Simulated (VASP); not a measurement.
# K8Ta8O23 (a cell with a defect) in VASP: single point with PBE

Aim: the single point of K8Ta8O23 (a cell with a defect) with PBE.

Program: VASP 6.6.1. These are calculated values, not measurements. Logs are shortened: lines on timing, memory, paths and dates and some standing lists are left out, and cuts for length are marked.

### Step 1. The cell of the first run

The cell holds a defect, 39 atoms: a = 8.046 Å, b = 8.046 Å, c = 8.046 Å, α = 90.00°, β = 90.00°, γ = 90.00°.

### Step 2. Single point, PBE

INCAR reads:

```
PREC = Accurate
ENCUT = 520
EDIFF = 1E-6
ISMEAR = -1
SIGMA = 0.01
LREAL = Auto
LASPH = True
NELM = 120
ALGO = Normal
ISIF = 2
LWAVE = False
LCHARG = True
GGA = PE
LELF = True
LVHAR = True
NBANDS = 174
GGA_COMPAT = False
```

KPOINTS reads:

```
Automatic mesh
0
Gamma
  2 2 2
  0.5 0.5 0.5
```

POSCAR reads:

```
K8Ta8O23
1.0
    8.0464028700      0.0000000000      0.0000000000
    0.0000000000      8.0464028700      0.0000000000
    0.0000000000      0.0000000000      8.0464028700
K Ta O
8 8 23
Direct
    0.2485164400      0.2509871100      0.2484444200
    0.2482383700      0.2493795500      0.7515799600
    0.2485547600      0.7487414700      0.2484363200
    0.2483105100      0.7495155400      0.7516775700
    0.7515947100      0.2494503600      0.2482347800
    0.7516870700      0.2482943100      0.7516425000
    0.7517192600      0.7494616100      0.2482191700
    0.7513560600      0.7502103800      0.7513521700
    0.0007192300     -0.0002355500      0.0005777500
   -0.0114825400      0.0007467900      0.5003177200
   -0.0002784600      0.4998461000     -0.0002837200
    0.0116318200      0.4989854800      0.4999426900
    0.5004816500      0.0006853100     -0.0113935200
    0.4880925300     -0.0062287600      0.4881546000
    0.4999591100      0.4989354100      0.0114562900
    0.5120869800      0.5045342700      0.5118754300
   -0.0001779500      0.2490742300     -0.0001556100
   -0.0001721400     -0.0012339000      0.2496706800
    0.2496729900     -0.0012513600     -0.0002607700
    0.0000395700      0.2492449200      0.4997356700
   -0.0003978000     -0.0011618700      0.7497302000
    0.2522861200      0.0065755800      0.4990504100
   -0.0002028600      0.7491411600     -0.0002196500
    0.0001468500      0.4997350200      0.2498706000
    0.2498520700      0.4996306400      0.0000705700
   -0.0000646600      0.7491829600      0.4998302700
    0.0000544400      0.4996777200      0.7499614400
    0.2510522000      0.4968450100      0.5006941400
    0.4997346700      0.2492560500     -0.0001467900
    0.4990184600      0.0065700500      0.2521401200
    0.7497304600     -0.0012514800     -0.0003987400
    0.4990298600      0.0019642200      0.7487113800
    0.7488164800      0.0018570300      0.4988800700
    0.4997700300      0.7491069500     -0.0002265900
    0.5008778800      0.4969092400      0.2508747300
    0.7500019200      0.4996191700     -0.0000883600
    0.4997901700      0.7492529200      0.4992682900
    0.5008255900      0.4918752400      0.7474545300
    0.7476524300      0.4918192200      0.5008175700
```

Potentials or basis: VASP PAW PBE potentials, release 64 (K_sv, Ta_pv, O).

Run with:

```sh
$ cat potpaw_PBE.64/K_sv/POTCAR potpaw_PBE.64/Ta_pv/POTCAR potpaw_PBE.64/O/POTCAR > POTCAR
$ mpirun -np 1 vasp_std > vasp.out
```

OUTCAR:

```text
PREC = Accurate
   ENCUT = 520
   EDIFF = 1E-6
   ISMEAR = -1
   LREAL = Auto
   LASPH = True
   NELM = 120
   ISIF = 2
   GGA = PE

 ion  position               nearest neighbor table
   1  0.249  0.251  0.248-  30 2.82  22 2.82  25 2.83  24 2.83  17 2.83  28 2.83  35 2.84  20 2.84
                            29 2.84  18 2.85  19 2.85  15 3.42  12 3.42  14 3.42  11 3.47   9 3.47
   2  0.248  0.249  0.752-  38 2.82  22 2.82  17 2.83  32 2.83  28 2.84  27 2.84  25 2.84  19 2.84
                            21 2.84  29 2.84  20 2.85  12 3.43  13 3.43   9 3.47  11 3.47  16 3.53
   3  0.249  0.749  0.248-  23 2.83  24 2.83  25 2.83  19 2.84  18 2.84  34 2.84  26 2.84  37 2.86
                            28 2.87  35 2.87  14 3.36  12 3.43  15 3.43  11 3.47   9 3.47  13 3.55
   4  0.248  0.750  0.752-  23 2.83  19 2.83  21 2.83  27 2.83  25 2.84  34 2.84  26 2.85  32 2.86
                            28 2.87  37 2.87  12 3.43  13 3.44  11 3.47   9 3.47  14 3.48  16 3.48
   5  0.752  0.249  0.248-  39 2.82  30 2.82  17 2.83  35 2.83  33 2.83  36 2.84  24 2.84  18 2.84
                            31 2.84  20 2.84  29 2.85  10 3.43  15 3.43   9 3.47  11 3.47  16 3.53
   6  0.752  0.248  0.752-  39 2.81  38 2.81  17 2.82  21 2.83  31 2.83  32 2.84  33 2.84  36 2.84
                            27 2.84  29 2.85  20 2.85  10 3.42  16 3.42  13 3.42   9 3.47  11 3.47
   7  0.752  0.749  0.248-  23 2.83  18 2.83  31 2.83  36 2.83  24 2.83  26 2.84  34 2.85  37 2.86
                            33 2.86  35 2.86  15 3.43  10 3.44  11 3.47   9 3.47  14 3.48  16 3.48
   8  0.751  0.750  0.751-  31 2.83  23 2.83  21 2.83  36 2.84  27 2.84  34 2.84  26 2.85  37 2.87
                            32 2.87  33 2.87  16 3.37  13 3.43  10 3.43  11 3.47   9 3.48  15 3.54
   9  0.001  1.000  0.001-  19 2.00  18 2.00  17 2.01  23 2.02  21 2.02  31 2.02   2 3.47   5 3.47
                             6 3.47   3 3.47   4 3.47   1 3.47   7 3.47   8 3.48
  10  0.989  0.001  0.500-  33 1.93  20 2.00  21 2.01  18 2.02  26 2.03  22 2.12   6 3.42   5 3.43
                             8 3.43   7 3.44   2 3.53   1 3.54   4 3.54   3 3.55
  11  1.000  0.500  1.000-  23 2.01  36 2.01  27 2.01  25 2.01  24 2.01  17 2.02   7 3.47   4 3.47
                             1 3.47   3 3.47   5 3.47   8 3.47   2 3.47   6 3.47
  12  0.012  0.499  0.500-  28 1.93  20 2.01  27 2.01  24 2.01  26 2.02  39 2.12   1 3.42   2 3.43
                             3 3.43   4 3.43   5 3.54   7 3.54   6 3.54   8 3.54
  13  0.500  0.001  0.989-  32 1.93  29 2.00  31 2.01  19 2.02  34 2.03  30 2.12   6 3.42   2 3.43
                             8 3.43   4 3.44   5 3.53   7 3.54   1 3.54   3 3.55
  14  0.488  0.994  0.488-  22 1.90  30 1.90  37 1.97  32 2.10  33 2.10   3 3.36   1 3.42   4 3.48
                             7 3.48   2 3.53   5 3.53   8 3.58   6 3.63
  15  0.500  0.499  0.011-  35 1.93  29 2.01  36 2.01  25 2.01  34 2.02  38 2.13   1 3.42   5 3.43
                             3 3.43   7 3.43   2 3.54   4 3.54   6 3.54   8 3.54
  16  0.512  0.505  0.512-  39 1.90  38 1.90  37 1.97  35 2.10  28 2.10   8 3.37   6 3.42   7 3.48
                             4 3.48   5 3.53   2 3.53   3 3.58   1 3.63
  17  1.000  0.249  1.000-   9 2.01  11 2.02   6 2.82   5 2.83   2 2.83   1 2.83
  18  1.000  0.999  0.250-   9 2.00  10 2.02   7 2.83   3 2.84   5 2.84   1 2.85
  19  0.250  0.999  1.000-   9 2.00  13 2.02   4 2.83   3 2.84   2 2.84   1 2.85
  20  0.000  0.249  0.500-  10 2.00  12 2.01   1 2.84   5 2.84   2 2.85   6 2.85
  21  1.000  0.999  0.750-  10 2.01   9 2.02   8 2.83   6 2.83   4 2.83   2 2.84
  22  0.252  0.007  0.499-  14 1.90  10 2.12   1 2.82   2 2.82
  23  1.000  0.749  1.000-  11 2.01   9 2.02   7 2.83   4 2.83   8 2.83   3 2.83
  24  0.000  0.500  0.250-  11 2.01  12 2.01   1 2.83   3 2.83   7 2.83   5 2.84
  25  0.250  0.500  0.000-  11 2.01  15 2.01   1 2.83   3 2.83   4 2.84   2 2.84
  26  1.000  0.749  0.500-  12 2.02  10 2.03   7 2.84   3 2.84   8 2.85   4 2.85
  27  0.000  0.500  0.750-  11 2.01  12 2.01   4 2.83   2 2.84   8 2.84   6 2.84
  28  0.251  0.497  0.501-  12 1.93  16 2.10   1 2.83   2 2.84   4 2.87   3 2.87
  29  0.500  0.249  1.000-  13 2.00  15 2.01   2 2.84   1 2.84   6 2.85   5 2.85
  30  0.499  0.007  0.252-  14 1.90  13 2.12   1 2.82   5 2.82
  31  0.750  0.999  1.000-  13 2.01   9 2.02   8 2.83   6 2.83   7 2.83   5 2.84
  32  0.499  0.002  0.749-  13 1.93  14 2.10   2 2.83   6 2.84   4 2.86   8 2.87
  33  0.749  0.002  0.499-  10 1.93  14 2.10   5 2.83   6 2.84   7 2.86   8 2.87
  34  0.500  0.749  1.000-  15 2.02  13 2.03   4 2.84   3 2.84   8 2.84   7 2.85
  35  0.501  0.497  0.251-  15 1.93  16 2.10   5 2.83   1 2.84   7 2.86   3 2.87
  36  0.750  0.500  1.000-  11 2.01  15 2.01   7 2.83   5 2.84   8 2.84   6 2.84
  37  0.500  0.749  0.499-  14 1.97  16 1.97   3 2.86   7 2.86   8 2.87   4 2.87
  38  0.501  0.492  0.747-  16 1.90  15 2.13   6 2.81   2 2.82
  39  0.748  0.492  0.501-  16 1.90  12 2.12   6 2.81   5 2.82

  LATTYP: Found a simple cubic cell.
 ALAT       =     8.0464028700

  Lattice vectors:

 A1 = (   8.0464028700,   0.0000000000,   0.0000000000)
 A2 = (   0.0000000000,   8.0464028700,   0.0000000000)
 A3 = (   0.0000000000,   0.0000000000,   8.0464028700)

Analysis of symmetry for initial positions (statically):
=====================================================================
 Subroutine PRICEL returns:
 Original cell was already a primitive cell.

 Routine SETGRP: Setting up the symmetry group for a
 simple cubic supercell.

[... 134 lines left out ...]
     0.000000000  0.000000000  0.062139568     0.000000000  0.000000000  0.500000000

  Length of vectors
     0.062139568  0.062139568  0.062139568

  Shift w.r.t. Gamma in fractional coordinates (k-lattice)
     0.500000000  0.500000000  0.500000000

 Subroutine IBZKPT returns following result:
 ===========================================

 Found      4 irreducible k-points:

 Following reciprocal coordinates:
            Coordinates               Weight
  0.250000  0.250000  0.250000      2.000000
 -0.250000  0.250000  0.250000      2.000000
 -0.250000 -0.250000  0.250000      2.000000
  0.250000 -0.250000  0.250000      2.000000
   k-points           NKPTS =      4   k-points in BZ     NKDIM =      4   number of bands    NBANDS=    174
   number of dos      NEDOS =    301   number of ions     NIONS =     39
   total plane-waves  NPLWV = 216000
   dimension x,y,z NGX =    60 NGY =   60 NGZ =   60
   dimension x,y,z NGXF=   120 NGYF=  120 NGZF=  120
   ions per type =               8   8  23
   NGX,Y,Z   is equivalent  to a cutoff of  12.40, 12.40, 12.40 a.u.
   NGXF,Y,Z  is equivalent  to a cutoff of  24.79, 24.79, 24.79 a.u.
 SYSTEM =  unknown system
   PREC   = accura    normal or accurate (medium, high low for compatibility)
   ISTART =      0    job   : 0-new  1-cont  2-samecut
   ICHARG =      2    charge: 1-file 2-atom 10-const
   ISPIN  =      1    spin polarized calculation?
   LNONCOLLINEAR =      F non collinear calculations
   LSORBIT =      F    spin-orbit coupling
   LASPH  =      T    aspherical Exc in radial PAW
   ENCUT  =  520.0 eV  38.22 Ry    6.18 a.u.  14.96 14.96 14.96*2*pi/ulx,y,z
   NELM   =    120;   NELMIN=  2; NELMDL= -5     # of ELM steps
   EDIFF  = 0.1E-05   stopping-criterion for ELM
   LREAL  =      T    real-space projection
   EDIFFG = 0.1E-04   stopping-criterion for IOM
   NSW    =      0    number of steps for IOM
   IBRION =     -1    ionic relax: 0-MD 1-quasi-New 2-CG
   NFREE  =      0    steps in history (QN), initial steepest desc. (CG)
   ISIF   =      2    stress and relaxation
   ISYM   =      2    0-nonsym 1-usesym 2-fastsym
   POTIM  = 0.5000    time-step for ionic-motion
   TEBEG  =    0.0;   TEEND  =   0.0 temperature during run
   PSTRESS=    0.0 pullay stress
   NELECT =     298.0000    total number of electrons
   NUPDOWN=      -1.0000    fix difference up-down
   EMIN   =  10.00;   EMAX   =-10.00  energy-range for DOS
   EFERMI =   0.00;   METHOD = LEGACY
   ISMEAR =    -1;   SIGMA  =   0.01  broadening in eV -4-tet -1-fermi 0-gaus
   EFERMI_NEDOS =   21; number of points for ismear=-14 and -15
   IALGO  =     38    algorithm
   IMIX   =      4    mixing-type and parameters
     AMIX     =   0.40;   BMIX     =  1.00
     AMIX_MAG =   1.60;   BMIX_MAG =  1.00
  volume/ion in A,a.u.               =      13.36        90.14
  Fermi-wavevector in a.u.,A,eV,Ry     =   1.358976  2.568092 25.127457  1.846816
  Thomas-Fermi vector in A             =   2.485763
   LORBIT       =      0    0 simple, 1 ext, 2 COOP (PROOUT), +10 PAW based schemes
   GGA     = PE    functional components
[... 5 lines left out ...]
 non-spin polarized calculation
  energy-cutoff  :      520.00
  volume of cell :      520.96
 maximum number of plane-waves:     14048
   NGX = 29   NGY = 29   NGZ = 29

 number of electron     297.9999868 magnetization

 Free energy of the ion-electron system (eV)
  ---------------------------------------------------
  ext. energy  EPLUGINS =         0.00000000
  ---------------------------------------------------
  free energy    TOTEN  =      -317.28756125 eV

  energy without entropy =     -317.28755800  energy(sigma->0) =     -317.28755963

 E-fermi :   4.3614     XC(G=0): -10.6590

 val. band max:        4.2562030160   @ k =   0.2500  -0.2500   0.2500
 cond. band min:       4.4723858001   @ k =   0.2500  -0.2500   0.2500
 fundamental gap:      0.2161827842
 Fermi energy:         4.3613938992

 k-point     1 :       0.2500    0.2500    0.2500
  band No.  band energies     occupation
      1     -32.7727      2.00000
      2     -32.7527      2.00000
      3     -32.7522      2.00000
      4     -32.7500      2.00000
      5     -32.7496      2.00000
      6     -32.7166      2.00000
[... 645 lines left out ...]
    160       6.1716      0.00000
    161       6.1756      0.00000
 [bands above 161 left out]

------------------------ aborting loop because EDIFF is reached ----------------------------------------

  FORCE on cell =-STRESS in cart. coord.  units (eV):
  Direction    XX          YY          ZZ          XY          YZ          ZX
  --------------------------------------------------------------------------------------
  -------------------------------------------------------------------------------------
  Total        5.5809750      5.2812300      5.4907061     -1.4861413     -1.4775460     -0.2000508
  in kB       17.1638748     16.2420315     16.8862596     -4.5705173     -4.5440831     -0.6152413
  external PRESSURE =      16.7640553 kB  Pullay stress =       0.0000000 kB

 VOLUME and BASIS-vectors are now :
 -----------------------------------------------------------------------------
  energy-cutoff  :      520.00
  volume of cell :      520.96
      direct lattice vectors                 reciprocal lattice vectors
     8.046402870  0.000000000  0.000000000     0.124279136  0.000000000  0.000000000
     0.000000000  8.046402870  0.000000000     0.000000000  0.124279136  0.000000000
     0.000000000  0.000000000  8.046402870     0.000000000  0.000000000  0.124279136

 POSITION                                       TOTAL-FORCE (eV/Angst)
 -----------------------------------------------------------------------------------
      1.99966      2.01954      1.99908         0.016190     -0.004145      0.015927
      1.99743      2.00661      6.04752         0.024310     -0.002808     -0.021930
      1.99997      6.02468      1.99902        -0.004664      0.003060     -0.004543
      1.99801      6.03090      6.04830         0.000471     -0.006748     -0.001704
      6.04763      2.00718      1.99740        -0.020672     -0.006361      0.022434
      6.04838      1.99788      6.04802        -0.018997     -0.012235     -0.020986
[... 31 lines left out ...]
      4.02984      3.95783      6.01432         0.015103     -0.015756      0.167421
      6.01591      3.95738      4.02978         0.168539     -0.016238      0.012983
 -----------------------------------------------------------------------------------
    total drift:                                0.015507      0.065653      0.028995

  FREE ENERGIE OF THE ION-ELECTRON SYSTEM (eV)
  ---------------------------------------------------
  free  energy   TOTEN  =      -317.2875612534 eV

  energy  without entropy=     -317.2875579969  energy(sigma->0) =     -317.28755963
```

Run time: 5.3 min. Hardware: 1 thread of AMD EPYC 9R45 (Zen 5), shared host; peak memory 0.59 GiB.

Results:

| Property | Result |
| --- | --- |
| Free energy | -317.2876 eV |
| Pressure | 1.7 GPa |
| Largest force | 0.273 eV/Å |
| Band gap on the k mesh | 0.22 eV |

Forces on the atoms (eV/Å):
```
K    0.016 -0.004  0.016
K    0.024 -0.003 -0.022
K   -0.005  0.003 -0.005
K    0.000 -0.007 -0.002
K   -0.021 -0.006  0.022
K   -0.019 -0.012 -0.021
K    0.000 -0.005  0.003
K    0.011 -0.006  0.008
Ta   0.019 -0.004  0.020
Ta   0.052 -0.007  0.012
Ta  -0.030 -0.016 -0.034
Ta  -0.061 -0.027 -0.020
Ta   0.009  0.000  0.045
Ta   0.080  0.241  0.069
Ta  -0.024 -0.028 -0.061
Ta  -0.092 -0.245 -0.079
O    0.003  0.019  0.003
O   -0.006  0.007  0.005
O    0.009  0.006 -0.006
O   -0.004  0.008  0.005
O   -0.004  0.006 -0.011
O   -0.162  0.018 -0.019
O    0.004  0.014  0.003
O    0.005 -0.001  0.014
O    0.022  0.003  0.007
O    0.000  0.020  0.002
O    0.007  0.000 -0.001
O   -0.024  0.018  0.014
O    0.007  0.002  0.000
O   -0.021  0.016 -0.154
O   -0.012  0.008 -0.005
O   -0.010 -0.026  0.030
O    0.029 -0.019 -0.006
O    0.006  0.031  0.000
O    0.012  0.013 -0.026
O   -0.003  0.003  0.008
O   -0.002  0.014  0.006
O    0.015 -0.016  0.167
O    0.169 -0.016  0.013
```

Stress tensor (GPa, compression positive):
```
 1.72 -0.46 -0.06
-0.46  1.62 -0.45
-0.06 -0.45  1.69
```

Caveat: spin-orbit coupling is left out, which moves the levels of the heavy elements.
